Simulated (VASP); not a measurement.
# Ti3Al in VASP: further runs

Runs on Ti3Al. Level: PBEsol. Tasks: single point.

All numbers are computed with VASP 6.6.1; they aren't measurements. Logs are shortened: lines on timing, memory, paths and dates and some standing lists are left out, and cuts for length are marked.

### Step 1. The cell of the first run

Symmetry: P-6m2, No. 187, hexagonal system. The conventional cell has a = 2.868 Å, b = 2.868 Å, c = 9.038 Å, α = 90.00°, β = 90.00°, γ = 120.00°. Ti (site symmetry 3m) has 9 Ti at 2.80 to 2.87 Å and 3 Al at 2.81 Å within 3.7 Å. Ti (site symmetry -6m2) has 12 Ti at 2.80 to 2.87 Å within 3.7 Å. Within 3.7 Å of Al (site symmetry -6m2) lie 6 Ti at 2.81 Å and 6 Al at 2.87 Å.

### Step 2. Single point, PBEsol

Input file INCAR:

```
SYSTEM = Ti3Al
PREC = Accurate
ENCUT = 520
EDIFF = 1E-7
ISMEAR = -1
SIGMA = 0.05
LREAL = .False.
LASPH = .True.
NELM = 80
ALGO = Normal
ISIF = 2
LWAVE = .False.
LCHARG = .False.
GGA = PS
NBANDS = 28
```

Input file KPOINTS:

```
Automatic mesh
0
Gamma
  10 10 3
  0 0 0
```

Input file POSCAR:

```
Ti3Al
1.0
    2.8677796942      0.0000000000      0.0000000000
   -1.4338898471      2.4835700677      0.0000000000
    0.0000000000      0.0000000000      9.0380160492
Ti Al
3 1
Direct
    0.3333333333      0.6666666667      0.2494060000
    0.3333333333      0.6666666667      0.7505940000
    0.6666666667      0.3333333333      0.0000000000
    0.6666666667      0.3333333333      0.5000000000
```

Potentials or basis: VASP PAW PBE potentials, release 64 (Ti_sv, Al).

Run with:

```console
$ cat potpaw_PBE.64/Ti_sv/POTCAR potpaw_PBE.64/Al/POTCAR > POTCAR
$ mpirun -np 1 vasp_std > vasp.out
```

OUTCAR:

```text
SYSTEM = Ti3Al
   PREC = Accurate
   ENCUT = 520
   EDIFF = 1E-7
   ISMEAR = -1
   LREAL = .False.
   LASPH = .True.
   NELM = 80
   ISIF = 2
   GGA = PS

 ion  position               nearest neighbor table
   1  0.333  0.667  0.249-   3 2.80   3 2.80   3 2.80   4 2.81   4 2.81   4 2.81
   2  0.333  0.667  0.751-   3 2.80   3 2.80   3 2.80   4 2.81   4 2.81   4 2.81
   3  0.667  0.333  0.000-   1 2.80   2 2.80   1 2.80   2 2.80   1 2.80   2 2.80
   4  0.667  0.333  0.500-   1 2.81   2 2.81   1 2.81   2 2.81   1 2.81   2 2.81

  LATTYP: Found a hexagonal cell.
 ALAT       =     2.8677796942
 C/A-ratio  =     3.1515726496

  Lattice vectors:

 A1 = (   2.8677796942,   0.0000000000,   0.0000000000)
 A2 = (  -1.4338898471,   2.4835700677,   0.0000000000)
 A3 = (   0.0000000000,   0.0000000000,   9.0380160492)

Analysis of symmetry for initial positions (statically):
=====================================================================
 Subroutine PRICEL returns:
 Original cell was already a primitive cell.

 Routine SETGRP: Setting up the symmetry group for a
 hexagonal supercell.

 Subroutine GETGRP returns: Found 12 space group operations
 (whereof 12 operations were pure point group operations)
 out of a pool of 24 trial point group operations.

The static configuration has the point symmetry D_3h.

Analysis of symmetry for dynamics (positions and initial velocities):
=====================================================================
 Subroutine PRICEL returns:
 Original cell was already a primitive cell.

 Routine SETGRP: Setting up the symmetry group for a
 hexagonal supercell.

 Subroutine GETGRP returns: Found 12 space group operations
 (whereof 12 operations were pure point group operations)
 out of a pool of 24 trial point group operations.

The dynamic configuration has the point symmetry D_3h.

 Subroutine INISYM returns: Found 12 space group operations
 (whereof 12 operations are pure point group operations),
 and found     1 'primitive' translations

----------------------------------------------------------------------------------------

                                     Primitive cell

  volume of cell :      64.3717

  direct lattice vectors                    reciprocal lattice vectors
     2.867779694  0.000000000  0.000000000     0.348701820  0.201323090  0.000000000
    -1.433889847  2.483570068  0.000000000     0.000000000  0.402646180  0.000000000
     0.000000000  0.000000000  9.038016049     0.000000000  0.000000000  0.110643751

  length of vectors
     2.867779694  2.867779694  9.038016049     0.402646180  0.402646180  0.110643751

  position of ions in fractional coordinates (direct lattice)
     0.333333333  0.666666667  0.249406000
     0.333333333  0.666666667  0.750594000
     0.666666667  0.333333333  0.000000000
     0.666666667  0.333333333  0.500000000

  ion indices of the primitive-cell ions
   primitive index   ion index
                 1           1
                 2           2
                 3           3
                 4           4

----------------------------------------------------------------------------------------

 KPOINTS: Automatic mesh

Automatic generation of k-mesh.
 Grid dimensions read from file:
 generate k-points for:   10   10    3

 Generating k-lattice:

  Cartesian coordinates                     Fractional coordinates (reciprocal lattice)
     0.034870182  0.020132309  0.000000000     0.100000000  0.000000000  0.000000000
     0.000000000  0.040264618  0.000000000     0.000000000  0.100000000  0.000000000
     0.000000000  0.000000000  0.036881250     0.000000000  0.000000000  0.333333333

  Length of vectors
     0.040264618  0.040264618  0.036881250

  Shift w.r.t. Gamma in fractional coordinates (k-lattice)
     0.000000000  0.000000000  0.000000000

 Subroutine IBZKPT returns following result:
 ===========================================

 Found     28 irreducible k-points:

 Following reciprocal coordinates:
            Coordinates               Weight
  0.000000  0.000000  0.000000      1.000000
  0.100000  0.000000  0.000000      6.000000
  0.200000  0.000000  0.000000      6.000000
  0.300000 -0.000000  0.000000      6.000000
  0.400000 -0.000000  0.000000      6.000000
  0.500000  0.000000  0.000000      3.000000
[... 16 lines left out ...]
  0.300000  0.100000  0.333333     24.000000
  0.400000  0.100000  0.333333     24.000000
 [... further k-points ...]
   k-points           NKPTS =     28   k-points in BZ     NKDIM =     28   number of bands    NBANDS=     28
   number of dos      NEDOS =    301   number of ions     NIONS =      4
   total plane-waves  NPLWV =  40320
   dimension x,y,z NGX =    24 NGY =   24 NGZ =   70
   dimension x,y,z NGXF=    48 NGYF=   48 NGZF=  140
   ions per type =               3   1
   NGX,Y,Z   is equivalent  to a cutoff of  13.91, 13.91, 12.88 a.u.
   NGXF,Y,Z  is equivalent  to a cutoff of  27.83, 27.83, 25.75 a.u.
 SYSTEM =  Ti3Al
   PREC   = accura    normal or accurate (medium, high low for compatibility)
   ISTART =      0    job   : 0-new  1-cont  2-samecut
   ICHARG =      2    charge: 1-file 2-atom 10-const
   ISPIN  =      1    spin polarized calculation?
   LNONCOLLINEAR =      F non collinear calculations
   LSORBIT =      F    spin-orbit coupling
   LASPH  =      T    aspherical Exc in radial PAW
   ENCUT  =  520.0 eV  38.22 Ry    6.18 a.u.   5.33  5.33 16.80*2*pi/ulx,y,z
   NELM   =     80;   NELMIN=  2; NELMDL= -5     # of ELM steps
   EDIFF  = 0.1E-06   stopping-criterion for ELM
   LREAL  =      F    real-space projection
   EDIFFG = 0.1E-05   stopping-criterion for IOM
   NSW    =      0    number of steps for IOM
   IBRION =     -1    ionic relax: 0-MD 1-quasi-New 2-CG
   NFREE  =      0    steps in history (QN), initial steepest desc. (CG)
   ISIF   =      2    stress and relaxation
   ISYM   =      2    0-nonsym 1-usesym 2-fastsym
   POTIM  = 0.5000    time-step for ionic-motion
   TEBEG  =    0.0;   TEEND  =   0.0 temperature during run
   PSTRESS=    0.0 pullay stress
   NELECT =      39.0000    total number of electrons
   NUPDOWN=      -1.0000    fix difference up-down
   EMIN   =  10.00;   EMAX   =-10.00  energy-range for DOS
   EFERMI =   0.00;   METHOD = LEGACY
   ISMEAR =    -1;   SIGMA  =   0.05  broadening in eV -4-tet -1-fermi 0-gaus
   EFERMI_NEDOS =   21; number of points for ismear=-14 and -15
   IALGO  =     38    algorithm
   IMIX   =      4    mixing-type and parameters
     AMIX     =   0.40;   BMIX     =  1.00
     AMIX_MAG =   1.60;   BMIX_MAG =  1.00
  volume/ion in A,a.u.               =      16.09       108.60
  Fermi-wavevector in a.u.,A,eV,Ry     =   1.385260  2.617762 26.108832  1.918945
  Thomas-Fermi vector in A             =   2.509687
   LORBIT       =      0    0 simple, 1 ext, 2 COOP (PROOUT), +10 PAW based schemes
   GGA     = PS    functional components
   LHFCALC =     F    Hartree Fock is set to
   AEXX    =    0.0000 exact exchange contribution
   IVDW    =     0    specifies the selected vdW correction
   LEPSILON=     F    determine dielectric tensor
   LRPA    =     F    only Hartree local field effects (RPA)
 non-spin polarized calculation
  energy-cutoff  :      520.00
  volume of cell :       64.37
 maximum number of plane-waves:      1761
 NGX is ok and might be reduce to    24

 number of electron      39.0000007 magnetization

 Free energy of the ion-electron system (eV)
  ---------------------------------------------------
  ext. energy  EPLUGINS =         0.00000000
  ---------------------------------------------------
  free energy    TOTEN  =       -29.61614256 eV

  energy without entropy =      -29.58900467  energy(sigma->0) =      -29.60257361

 E-fermi :   8.5321     XC(G=0): -11.5959

 val. band max:        8.4790343851   @ k =   0.2000   0.2000   0.3333
 cond. band min:       8.5496291069   @ k =   0.2000   0.0000   0.0000
 fundamental gap:      0.0705947218
 Fermi energy:         8.5321131523

 k-point     1 :       0.0000    0.0000    0.0000
  band No.  band energies     occupation
      1     -47.8590      2.00000
      2     -47.7887      2.00000
      3     -47.7207      2.00000
      4     -24.5389      2.00000
      5     -24.2250      2.00000
      6     -23.8783      2.00000
[... 20 lines left out ...]
     27      10.7695      0.00000
     28      11.4424      0.00000

 k-point     2 :       0.1000    0.0000    0.0000
  band No.  band energies     occupation
      1     -47.8468      2.00000
      2     -47.7795      2.00000
      3     -47.7145      2.00000
      4     -24.5186      2.00000
      5     -24.2262      2.00000
      6     -23.9129      2.00000
[... 20 lines left out ...]
     27      10.6714      0.00000
     28      11.3507      0.00000

 k-point     3 :       0.2000    0.0000    0.0000
  band No.  band energies     occupation
      1     -47.8141      2.00000
      2     -47.7552      2.00000
      3     -47.6989      2.00000
      4     -24.4659      2.00000
      5     -24.2490      2.00000
      6     -24.0337      2.00000
[... 20 lines left out ...]
     27      10.6632      0.00000
     28      11.2998      0.00000

 k-point     4 :       0.3000   -0.0000    0.0000
  band No.  band energies     occupation
      1     -47.7710      2.00000
      2     -47.7251      2.00000
      3     -47.6817      2.00000
      4     -24.4163      2.00000
      5     -24.3410      2.00000
      6     -24.1757      2.00000
[... 578 lines left out ...]
     27      11.0857      0.00000
     28      11.5578      0.00000

 k-point    23 :       0.3000    0.1000    0.3333
  band No.  band energies     occupation
      1     -47.7449      2.00000
      2     -47.7082      2.00000
      3     -47.6740      2.00000
      4     -24.4115      2.00000
      5     -24.3956      2.00000
      6     -24.2491      2.00000
[... 20 lines left out ...]
     27      11.7905      0.00000
     28      12.1020      0.00000

 k-point    24 :       0.4000    0.1000    0.3333
  band No.  band energies     occupation
      1     -47.7151      2.00000
      2     -47.6912      2.00000
      3     -47.6698      2.00000
      4     -24.4781      2.00000
      5     -24.4538      2.00000
      6     -24.3311      2.00000
[... 20 lines left out ...]
     27      11.9251      0.00000
     28      12.2825      0.00000

 [... further k-points ...]

------------------------ aborting loop because EDIFF is reached ----------------------------------------

  FORCE on cell =-STRESS in cart. coord.  units (eV):
  Direction    XX          YY          ZZ          XY          YZ          ZX
  --------------------------------------------------------------------------------------
  -------------------------------------------------------------------------------------
  Total        1.3255241      1.3255241      1.7052821      0.0000000      0.0000000     -0.0000000
  in kB       32.9915627     32.9915627     42.4435313      0.0000000      0.0000000     -0.0000000
  external PRESSURE =      36.1422189 kB  Pullay stress =       0.0000000 kB

 VOLUME and BASIS-vectors are now :
 -----------------------------------------------------------------------------
  energy-cutoff  :      520.00
  volume of cell :       64.37
      direct lattice vectors                 reciprocal lattice vectors
     2.867779694  0.000000000  0.000000000     0.348701820  0.201323090  0.000000000
    -1.433889847  2.483570068  0.000000000     0.000000000  0.402646180  0.000000000
     0.000000000  0.000000000  9.038016049     0.000000000  0.000000000  0.110643751

 POSITION                                       TOTAL-FORCE (eV/Angst)
 -----------------------------------------------------------------------------------
     -0.00000      1.65571      2.25414         0.000000      0.000000     -0.059580
     -0.00000      1.65571      6.78388         0.000000     -0.000000      0.059580
      1.43389      0.82786      0.00000        -0.000000     -0.000000      0.000000
      1.43389      0.82786      4.51901         0.000000     -0.000000      0.000000
 -----------------------------------------------------------------------------------
    total drift:                                0.000000     -0.000000      0.000000

  FREE ENERGIE OF THE ION-ELECTRON SYSTEM (eV)
  ---------------------------------------------------
  free  energy   TOTEN  =       -29.6161425595 eV

  energy  without entropy=      -29.5890046665  energy(sigma->0) =      -29.60257361
```

Run time: 64 s. Hardware: 1 thread of Intel Xeon Platinum 8488C (Sapphire Rapids), shared host; peak memory 0.2 GiB.

Results:

```yaml
Free_energy: -29.6161 eV
Pressure: 3.6 GPa
Largest_force: 0.060 eV/Å
Band_gap_on_the_k_mesh: zero (an odd number of electrons rules out a gap without spin polarisation)
```

Forces on the atoms (eV/Å):
```
Ti   0.000  0.000 -0.060
Ti   0.000  0.000  0.060
Ti   0.000  0.000  0.000
Al   0.000  0.000  0.000
```

Caveat: the cell stands under pressure; the PAW data sets were made with another functional, which shifts forces and pressure a little.

### Step 3. Single point, PBEsol

This run uses another cell than the first one, of 16.44 Å³/atom.

Input file INCAR:

```
SYSTEM = Ti3Al
PREC = Accurate ; ENCUT = 520
EDIFF = 1E-7 ; ISMEAR = -1
SIGMA = 0.05 ; LREAL = .False.
LASPH = .True. ; NELM = 60
ALGO = Fast ; ISIF = 2
LWAVE = .False. ; LCHARG = .False.
GGA = PS ; NBANDS = 28
```

KPOINTS is that of step 2.

Input file POSCAR:

```
Ti3Al
1.0
    2.8879759913      0.0000000000      0.0000000000
   -1.4439879956      2.5010605740      0.0000000000
    0.0000000000      0.0000000000      9.1016661466
Ti Al
3 1
Direct
    0.3333333333      0.6666666667      0.2494060000
    0.3333333333      0.6666666667      0.7505940000
    0.6666666667      0.3333333333      0.0000000000
    0.6666666667      0.3333333333      0.5000000000
```

Potentials or basis: VASP PAW PBE potentials, release 64 (Ti_sv, Al).

Run with:

```console
$ cat potpaw_PBE.64/Ti_sv/POTCAR potpaw_PBE.64/Al/POTCAR > POTCAR
$ mpirun -np 1 vasp_std > vasp.out
```

OUTCAR:

```text
SYSTEM = Ti3Al
   PREC = Accurate
   ENCUT = 520
   EDIFF = 1E-7
   ISMEAR = -1
   LREAL = .False.
   LASPH = .True.
   NELM = 60
   ISIF = 2
   GGA = PS

 ion  position               nearest neighbor table
   1  0.333  0.667  0.249-   3 2.82   3 2.82   3 2.82   4 2.83   4 2.83   4 2.83
   2  0.333  0.667  0.751-   3 2.82   3 2.82   3 2.82   4 2.83   4 2.83   4 2.83
   3  0.667  0.333  0.000-   1 2.82   2 2.82   1 2.82   2 2.82   1 2.82   2 2.82
   4  0.667  0.333  0.500-   1 2.83   2 2.83   1 2.83   2 2.83   1 2.83   2 2.83

  LATTYP: Found a hexagonal cell.
 ALAT       =     2.8879759913
 C/A-ratio  =     3.1515726495

  Lattice vectors:

 A1 = (   2.8879759913,   0.0000000000,   0.0000000000)
 A2 = (  -1.4439879956,   2.5010605740,   0.0000000000)
 A3 = (   0.0000000000,   0.0000000000,   9.1016661466)

Analysis of symmetry for initial positions (statically):
=====================================================================
 Subroutine PRICEL returns:
 Original cell was already a primitive cell.

 Routine SETGRP: Setting up the symmetry group for a
[... 171 lines left out ...]
  energy without entropy =      -29.60857833  energy(sigma->0) =      -29.62233576

 E-fermi :   8.3095     XC(G=0): -11.4990

 val. band max:        8.2604537967   @ k =   0.2000   0.2000   0.3333
 cond. band min:       8.3339841165   @ k =   0.2000  -0.0000   0.0000
 fundamental gap:      0.0735303198
 Fermi energy:         8.3095477602

 k-point     1 :       0.0000    0.0000    0.0000
  band No.  band energies     occupation
      1     -48.1219      2.00000
      2     -48.0580      2.00000
      3     -47.9947      2.00000
      4     -24.7797      2.00000
      5     -24.4879      2.00000
      6     -24.1614      2.00000
[... 733 lines left out ...]
     27      11.6130      0.00000
     28      11.9740      0.00000

 [... further k-points ...]

------------------------ aborting loop because EDIFF is reached ----------------------------------------

  FORCE on cell =-STRESS in cart. coord.  units (eV):
  Direction    XX          YY          ZZ          XY          YZ          ZX
  --------------------------------------------------------------------------------------
  -------------------------------------------------------------------------------------
  Total        0.3132894      0.3132894      0.5845035      0.0000000      0.0000000     -0.0000000
  in kB        7.6351507      7.6351507     14.2448882      0.0000000      0.0000000     -0.0000000
  external PRESSURE =       9.8383965 kB  Pullay stress =       0.0000000 kB

 VOLUME and BASIS-vectors are now :
 -----------------------------------------------------------------------------
  energy-cutoff  :      520.00
  volume of cell :       65.74
      direct lattice vectors                 reciprocal lattice vectors
     2.887975991  0.000000000  0.000000000     0.346263266  0.199915190  0.000000000
    -1.443987996  2.501060574  0.000000000     0.000000000  0.399830380  0.000000000
     0.000000000  0.000000000  9.101666147     0.000000000  0.000000000  0.109869993

 POSITION                                       TOTAL-FORCE (eV/Angst)
 -----------------------------------------------------------------------------------
     -0.00000      1.66737      2.27001         0.000000     -0.000000     -0.070083
     -0.00000      1.66737      6.83166         0.000000      0.000000      0.070083
      1.44399      0.83369      0.00000        -0.000000      0.000000      0.000000
      1.44399      0.83369      4.55083         0.000000      0.000000      0.000000
 -----------------------------------------------------------------------------------
    total drift:                                0.000000     -0.000000      0.000000

  FREE ENERGIE OF THE ION-ELECTRON SYSTEM (eV)
  ---------------------------------------------------
  free  energy   TOTEN  =       -29.6360931876 eV

  energy  without entropy=      -29.6085783310  energy(sigma->0) =      -29.62233576
```

OSZICAR:

```text
N       E                     dE             d eps       ncg     rms          rms(c)
DAV:   1     0.470958216052E+03    0.47096E+03   -0.19392E+04  1568   0.163E+03
DAV:   2     0.253813142974E+02   -0.44558E+03   -0.43712E+03  1584   0.499E+02
DAV:   3    -0.275420513599E+02   -0.52923E+02   -0.51583E+02  2716   0.145E+02
[... 51 lines left out ...]
RMM:  55    -0.296360928549E+02   -0.10785E-06   -0.14847E-06  1363   0.400E-03    0.514E-04
RMM:  56    -0.296360929594E+02   -0.10441E-06   -0.13812E-06  1373   0.381E-03    0.559E-04
RMM:  57    -0.296360930485E+02   -0.89156E-07   -0.12323E-06  1330   0.361E-03    0.514E-04
RMM:  58    -0.296360931243E+02   -0.75784E-07   -0.10850E-06  1321   0.342E-03    0.526E-04
RMM:  59    -0.296360931876E+02   -0.63356E-07   -0.95898E-07  1264   0.332E-03
   1 F= -.29636093E+02 E0= -.29622336E+02  d E =-.275149E-01
```

It took 3.3 min on 1 thread of Intel Xeon Platinum 8488C (Sapphire Rapids), shared host; peak memory 0.21 GiB.

What came out:

| Quantity | Value |
| --- | --- |
| Free energy | -29.6361 eV |
| Pressure | 1.0 GPa |
| Largest force | 0.070 eV/Å |
| Band gap on the k mesh | zero (an odd number of electrons rules out a gap without spin polarisation) |

Forces on the atoms (eV/Å):
```
Ti   0.000  0.000 -0.070
Ti   0.000  0.000  0.070
Ti   0.000  0.000  0.000
Al   0.000  0.000  0.000
```

Caveat: the PAW data sets were made with another functional, which shifts forces and pressure a little.

[end of part 1 of 2]

The gap in the log of VASP goes by the Fermi energy; the results here count the filled bands.